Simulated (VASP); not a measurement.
**RaSe: single point with PBEsol**

Crystal: RaSe.

```
Ra Se
1.0
     0.00000    3.47379    3.47379
     3.47379    0.00000    3.47379
     3.47379    3.47379    0.00000
Ra Se
1 1
Cartesian
  3.4738 3.4738 3.4738
  0.0000 0.0000 0.0000
```

```
Program                : VASP 6.6.1
Task                   : single point
Functional             : PBEsol
Potentials or basis    : VASP PAW PBE potentials, release 64 (Ra_sv, Se)
Cutoff                 : 500 eV
k mesh                 : 4 × 4 × 4
Occupations            : gaussian, width 0.05 eV
Spin                   : no spin polarisation
Dipole correction      : no
Further INCAR settings : ALGO = Normal; EDIFF = 1e-06; NBANDS = 15
```

```
Pressure               : -2.7 GPa
Band gap on the k mesh : 2.08 eV
```

Levels at points of the mesh, in eV from the valence-band top:
```
           k point  band 6  band 7  band 8  band 9  band 10  band 11
(0.00, 0.00, 0.00)    0.00    0.00    0.00    2.08     3.82     3.82
(0.50, 0.00, 0.00)   -1.85   -0.83   -0.83    4.74     5.26     6.11
(0.50, 0.50, 0.00)   -0.43   -0.11   -0.11    2.18     4.60     5.93
```

It took 13 s on 1 thread of Intel(R) Xeon(R) Platinum 8259CL CPU @ 2.50GHz (Skylake/Cascade Lake), on a shared host, peak memory 0.21 GiB.

Caveat: the PAW data sets were made with another functional, which shifts forces and pressure a little; spin-orbit coupling is left out, which moves the levels of the heavy elements. A k mesh can miss the band edges.
